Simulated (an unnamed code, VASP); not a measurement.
**One calculation of Sr, two programs**

```
Sr
1.0
    14.00000    0.00000    0.00000
     0.00000   14.40000    0.00000
     0.00000    0.00000   14.80000
Sr
1
Direct
  0.50000 0.50000 0.50000
```

Alike in both runs: task single point; functional HSE06; k mesh 1 × 1 × 1; occupations fermi-dirac, width 0.01 eV; collinear spin.

|  | VASP | unnamed code |
| --- | --- | --- |
| version | VASP 6.6.1 | unnamed code |
| potentials or method | VASP PAW PBE potentials, release 64 (Sr_sv) | plane waves (420 eV) with PAW, scalar-relativistic |
| plane-wave cutoff (eV) | 520 | 420 |
| valence electrons in the cell | 10 | 10 |

The unnamed code gave:

- gap on the k mesh at the Fermi level (eV): 2.50
- net moment per atom (μB): 0.00

Problem. Estimate VASP's values.

Solution. gap on the k mesh at the Fermi level (eV): 2.51; net moment per atom (μB): 0.00.

The unnamed code's warnings: seeded moment not kept, stability check not made, unseeded exchange loop.

How long it took:

|  | VASP | unnamed code |
| --- | --- | --- |
| wall time | not given | 12 s |
| run on | 1 core | 4 threads |
| processor | Intel Xeon Platinum 8259CL (Skylake/Cascade Lake) | Arm Neoverse V1 |
| launch command | `mpirun -np 1 vasp_gam > vasp.out` | `dft run input.yaml --threads 4 --pin off --max-ram 10240MiB --backend cpu --events-out ev --progress --plain --runs-dir out` |

Each time is that of a single run on a shared host, so it is rough. A run may also have computed things that aren't shown. The unnamed code was a development build. These times show the scale of the cost.
